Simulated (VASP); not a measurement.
Ti2Cl3, 10 atoms in the cell. It takes space group R-3c (No. 167, trigonal). The conventional cell has a = 6.509 Å, b = 6.509 Å, c = 17.772 Å, α = 90.00°, β = 90.00°, γ = 120.00°. Within 3.3 Å of Ti (site symmetry 3) lie 6 Cl at 2.54 to 2.70 Å. Cl (site symmetry 2) has 4 Ti at 2.54 to 2.70 Å within 3.3 Å. 

```yaml
Program: VASP 6.6.1
Task: single point
Functional: PBE
Potentials_or_basis: VASP PAW PBE potentials, release 64 (Ti_sv, Cl)
Cutoff: 500 eV
k_mesh: 3 × 3 × 3
Occupations: gaussian, width 0.1 eV
Spin: collinear spin
Starting_moments: "[1.0, 1.0, 1.0, 1.0, 0.0, 0.0, 0.0, 0.0, 0.0, 0.0] μB"
Dipole_correction: no
Further_INCAR_settings: ALGO = Normal; EDIFF = 1e-06; NBANDS = 60
```

Potentials or basis: VASP PAW PBE potentials, release 64 (Ti_sv, Cl).

Command:

```sh
$ cat potpaw_PBE.64/Ti_sv/POTCAR potpaw_PBE.64/Cl/POTCAR > POTCAR
$ mpirun -np 1 vasp_std > vasp.out
```

Hardware: 1 thread of Oxide Virtual Turin-like Processor, with other jobs on the host.

Estimate the wall time of this run.

It took 7.5 min on 1 thread of Oxide Virtual Turin-like Processor (shared host), peak memory 0.5 GiB. Counts: scf iterations 19, k points 6.
